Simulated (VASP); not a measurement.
# MnHg (Pm-3m) in VASP: single point with LDA

Aim: the single point of MnHg with LDA.

Everything below comes from runs of VASP 6.6.1. Logs are shortened: lines on timing, memory, paths and dates and some standing lists are left out, and cuts for length are marked.

## (1) The cell of the first run

Symmetry: Pm-3m, No. 221, cubic system. The conventional cell has a = 3.315 Å, b = 3.315 Å, c = 3.315 Å, α = 90.00°, β = 90.00°, γ = 90.00°. Mn (site symmetry m-3m) has 8 Hg at 2.87 Å and 6 Mn at 3.31 to 3.32 Å within 3.8 Å. Hg (site symmetry m-3m) has 8 Mn at 2.87 Å and 6 Hg at 3.31 Å within 3.8 Å.

## (2) Single point, LDA, collinear spin, ferromagnetic start

INCAR reads:

```
SYSTEM = MnHg
ALGO = Normal ; EDIFF = 1E-6
ENCUT = 500 ; GGA_COMPAT = .FALSE.
ISIF = 2 ; ISMEAR = -1
ISPIN = 2 ; LASPH = .TRUE.
LCHARG = .TRUE. ; LELF = .TRUE.
LMAXMIX = 4 ; LORBIT = 11
LREAL = .FALSE. ; LVHAR = .TRUE.
LWAVE = .FALSE. ; MAGMOM = 4 0
NBANDS = 24 ; NELM = 200
PREC = Accurate ; SIGMA = 0.1
```

KPOINTS reads:

```
k-points
0
G
  12 12 12
  0 0 0
```

POSCAR reads:

```
MnHg
1.0
    3.3150000000      0.0000000000      0.0000000000
    0.0000000000      3.3150000000      0.0000000000
    0.0000000000      0.0000000000      3.3150000000
Mn Hg
1 1
Direct
    0.5000000000      0.5000000000      0.5000000000
    0.0000000000      0.0000000000      0.0000000000
```

Potentials or basis: VASP PAW LDA potentials, release 64 (Mn_pv, Hg).

Command:

```
cat potpaw_LDA.64/Mn_pv/POTCAR potpaw_LDA.64/Hg/POTCAR > POTCAR
mpirun -np 1 vasp_std > vasp.out
```

OUTCAR:

```text
SYSTEM = MnHg
   EDIFF = 1E-6
   ENCUT = 500
   ISIF = 2
   ISMEAR = -1
   ISPIN = 2
   LASPH = .TRUE.
   LORBIT = 11
   LREAL = .FALSE.
   NELM = 200
   PREC = Accurate

 ion  position               nearest neighbor table
   1  0.500  0.500  0.500-   2 2.87   2 2.87   2 2.87   2 2.87   2 2.87   2 2.87   2 2.87   2 2.87

   2  0.000  0.000  0.000-   1 2.87   1 2.87   1 2.87   1 2.87   1 2.87   1 2.87   1 2.87   1 2.87

  LATTYP: Found a simple cubic cell.
 ALAT       =     3.3150000000

  Lattice vectors:

 A1 = (   3.3150000000,   0.0000000000,   0.0000000000)
 A2 = (   0.0000000000,   3.3150000000,   0.0000000000)
 A3 = (   0.0000000000,   0.0000000000,   3.3150000000)

Analysis of symmetry for initial positions (statically):
=====================================================================
 Subroutine PRICEL returns:
 Original cell was already a primitive cell.

 Routine SETGRP: Setting up the symmetry group for a
 simple cubic supercell.

 Subroutine GETGRP returns: Found 48 space group operations
 (whereof 48 operations were pure point group operations)
 out of a pool of 48 trial point group operations.

The static configuration has the point symmetry O_h .

Analysis of symmetry for dynamics (positions and initial velocities):
=====================================================================
 Subroutine PRICEL returns:
 Original cell was already a primitive cell.

 Routine SETGRP: Setting up the symmetry group for a
 simple cubic supercell.

 Subroutine GETGRP returns: Found 48 space group operations
 (whereof 48 operations were pure point group operations)
 out of a pool of 48 trial point group operations.

The dynamic configuration has the point symmetry O_h .

Analysis of structural, dynamic, and magnetic symmetry:
=====================================================================
 Subroutine PRICEL returns:
 Original cell was already a primitive cell.

 Routine SETGRP: Setting up the symmetry group for a
 simple cubic supercell.

 Subroutine GETGRP returns: Found 48 space group operations
 (whereof 48 operations were pure point group operations)
 out of a pool of 48 trial point group operations.

The overall configuration has the point symmetry O_h .

 Subroutine INISYM returns: Found 48 space group operations
 (whereof 48 operations are pure point group operations),
 and found     1 'primitive' translations

----------------------------------------------------------------------------------------

[... 113 lines left out ...]
  volume/ion in A,a.u.               =      18.21       122.92
  Fermi-wavevector in a.u.,A,eV,Ry     =   1.444014  2.728790 28.370534  2.085175
  Thomas-Fermi vector in A             =   2.562356
   LORBIT       =     11    0 simple, 1 ext, 2 COOP (PROOUT), +10 PAW based schemes
   GGA     = CA    functional components
   LHFCALC =     F    Hartree Fock is set to
   AEXX    =    0.0000 exact exchange contribution
   IVDW    =     0    specifies the selected vdW correction
   LEPSILON=     F    determine dielectric tensor
   LRPA    =     F    only Hartree local field effects (RPA)
 spin polarized calculation
  energy-cutoff  :      500.00
  volume of cell :       36.43
 maximum number of plane-waves:       952
   NGX = 13   NGY = 13   NGZ = 13

 number of electron      24.9999960 magnetization       3.7154533

 Free energy of the ion-electron system (eV)
  ---------------------------------------------------
  ext. energy  EPLUGINS =         0.00000000
  ---------------------------------------------------
  free energy    TOTEN  =        -9.91667699 eV

  energy without entropy =       -9.85482920  energy(sigma->0) =       -9.88575309

 E-fermi :   5.1430     XC(G=0): -11.9936

 val. band max:        5.1289772884   @ k =   0.3333   0.1667   0.0000
 cond. band min:       5.1488839142   @ k =   0.5000   0.5000   0.1667
 fundamental gap:      0.0199066258
 Fermi energy:         5.1430323340

 spin component 1

 k-point     1 :       0.0000    0.0000    0.0000
  band No.  band energies     occupation
      1     -44.1329      1.00000
      2     -44.1329      1.00000
      3     -44.1329      1.00000
      4      -4.3909      1.00000
      5      -2.9977      1.00000
      6      -2.9977      1.00000
[... 637 lines left out ...]
     23      23.2133      0.00000
     24      24.4618      0.00000

 [... further k-points ...]

 spin component 2

 k-point     1 :       0.0000    0.0000    0.0000
  band No.  band energies     occupation
      1     -40.6125      1.00000
      2     -40.6125      1.00000
      3     -40.6125      1.00000
      4      -4.1178      1.00000
      5      -2.9537      1.00000
      6      -2.9537      1.00000
[... 637 lines left out ...]
     23      23.8251      0.00000
     24      24.9858      0.00000

 [... further k-points ...]

------------------------ aborting loop because EDIFF is reached ----------------------------------------

  FORCE on cell =-STRESS in cart. coord.  units (eV):
  Direction    XX          YY          ZZ          XY          YZ          ZX
  --------------------------------------------------------------------------------------
  -------------------------------------------------------------------------------------
  Total       -2.2431574     -2.2431574     -2.2431574      0.0000000     -0.0000000      0.0000000
  in kB      -98.6551423    -98.6551423    -98.6551423      0.0000000     -0.0000000      0.0000000
  external PRESSURE =     -98.6551423 kB  Pullay stress =       0.0000000 kB

 VOLUME and BASIS-vectors are now :
 -----------------------------------------------------------------------------
  energy-cutoff  :      500.00
  volume of cell :       36.43
      direct lattice vectors                 reciprocal lattice vectors
     3.315000000  0.000000000  0.000000000     0.301659125  0.000000000  0.000000000
     0.000000000  3.315000000  0.000000000     0.000000000  0.301659125  0.000000000
     0.000000000  0.000000000  3.315000000     0.000000000  0.000000000  0.301659125

 POSITION                                       TOTAL-FORCE (eV/Angst)
 -----------------------------------------------------------------------------------
      1.65750      1.65750      1.65750         0.000000      0.000000      0.000000
      0.00000      0.00000      0.00000         0.000000      0.000000      0.000000
 -----------------------------------------------------------------------------------
    total drift:                                0.000000      0.000000     -0.000000

  FREE ENERGIE OF THE ION-ELECTRON SYSTEM (eV)
  ---------------------------------------------------
  free  energy   TOTEN  =        -9.9166769851 eV

  energy  without entropy=       -9.8548292018  energy(sigma->0) =       -9.88575309

 total charge

# of ion       s       p       d       tot
------------------------------------------
    1        0.250   6.167   5.018  11.435
    2        0.815   0.508   9.255  10.577
--------------------------------------------------
tot          1.065   6.675  14.273  22.012

 magnetization (x)

# of ion       s       p       d       tot
------------------------------------------
    1        0.018   0.008   3.581   3.608
    2       -0.041  -0.046   0.042  -0.045
--------------------------------------------------
tot         -0.023  -0.037   3.623   3.563
```

stdout:

```text
POSCAR found type information on POSCAR MnHg
 POSCAR found :  2 types and       2 ions
 scaLAPACK will be used
 LDA part: xc-table for (Slater(with rela. corr.)+CA(PZ))
 , standard interpolation
 POSCAR, INCAR and KPOINTS ok, starting setup
 FFT: planning ... GRIDC
 FFT: planning ... GRID_SOFT
 FFT: planning ... GRID
 WAVECAR not read
 entering main loop
```

Wall time 46 s (1 thread of Intel Xeon 8481C, shared host); peak memory 0.21 GiB.

What came out:

* Free energy: -9.9167 eV
* Pressure: -9.9 GPa
* Net moment: 3.72 μB per cell
* Site moments: Mn +3.61; Hg -0.04 μB
* Valence electrons inside the program's atomic spheres: Mn 11.44; Hg 10.58

Levels at points of the mesh, in eV from the Fermi level:
Spin up:
| k point | band 12 | band 13 | band 14 | band 15 | band 16 | band 17 |
| --- | --- | --- | --- | --- | --- | --- |
| (0.00, 0.00, 0.00) | -1.64 | -1.64 | -1.64 | 4.99 | 4.99 | 4.99 |
| (0.50, 0.00, 0.00) | -2.36 | -2.36 | -1.85 | -1.12 | 10.13 | 10.13 |
| (0.50, 0.50, 0.00) | -1.67 | -1.53 | -1.53 | -1.52 | 0.89 | 3.16 |
| (0.50, 0.50, 0.50) | -1.50 | -1.50 | 0.45 | 4.28 | 4.28 | 4.28 |
Spin down:
```
           k point  band 9  band 10  band 11  band 12  band 13  band 14
(0.00, 0.00, 0.00)   -6.94     0.20     0.20     1.41     1.41     1.41
(0.50, 0.00, 0.00)   -4.83    -4.32    -0.15     0.38     0.38     1.22
(0.50, 0.50, 0.00)   -3.39    -1.21    -1.21     0.39     1.25     1.25
(0.50, 0.50, 0.50)   -1.51    -1.51    -1.51     0.44     1.75     1.75
```

Caveat: the cell stands under tension; spin-orbit coupling is left out, which moves the levels of the heavy elements.
